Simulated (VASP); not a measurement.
A run of VASP 6.6.1:

INCAR

```
SYSTEM = EuGe2
PREC = Accurate ; ENCUT = 520
EDIFF = 1E-7 ; ISMEAR = -1
SIGMA = 0.03 ; LREAL = .FALSE.
LASPH = .TRUE. ; NELM = 150
ALGO = Normal ; ISIF = 2
LWAVE = .FALSE. ; LCHARG = .FALSE.
ISPIN = 2 ; MAGMOM = 7 0 0
LORBIT = 11 ; LMAXMIX = 6
GGA = CA ; NBANDS = 34
```

File KPOINTS:

```
Automatic mesh
0
G
  8 8 7
  0 0 0
```

File POSCAR:

```
EuGe2
1.0
    4.2387870843      0.0000000000      0.0000000000
   -2.1193935422      3.6708972962      0.0000000000
    0.0000000000      0.0000000000      4.1730161986
Eu Ge
1 2
Direct
    0.0000000000      0.0000000000      0.0000000000
    0.6666666667      0.3333333333      0.5157329300
    0.3333333333      0.6666666667      0.4842670700
```

Potentials or basis: VASP PAW PBE potentials, release 64 (Eu, Ge_d).

Command:

```sh
$ cat potpaw_PBE.64/Eu/POTCAR potpaw_PBE.64/Ge_d/POTCAR > POTCAR
$ mpirun -np 1 vasp_std > vasp.out
```

Hardware: 1 thread of Intel(R) Xeon(R) Platinum 8375C CPU @ 2.90GHz (Ice Lake) (shared host).

Task: Estimate the wall time of this run.

Result: Wall time 2.8 min on 1 thread of Intel(R) Xeon(R) Platinum 8375C CPU @ 2.90GHz (Ice Lake), with other jobs on the host, peak memory 0.31 GiB. Counts: scf iterations 18, k points 55.
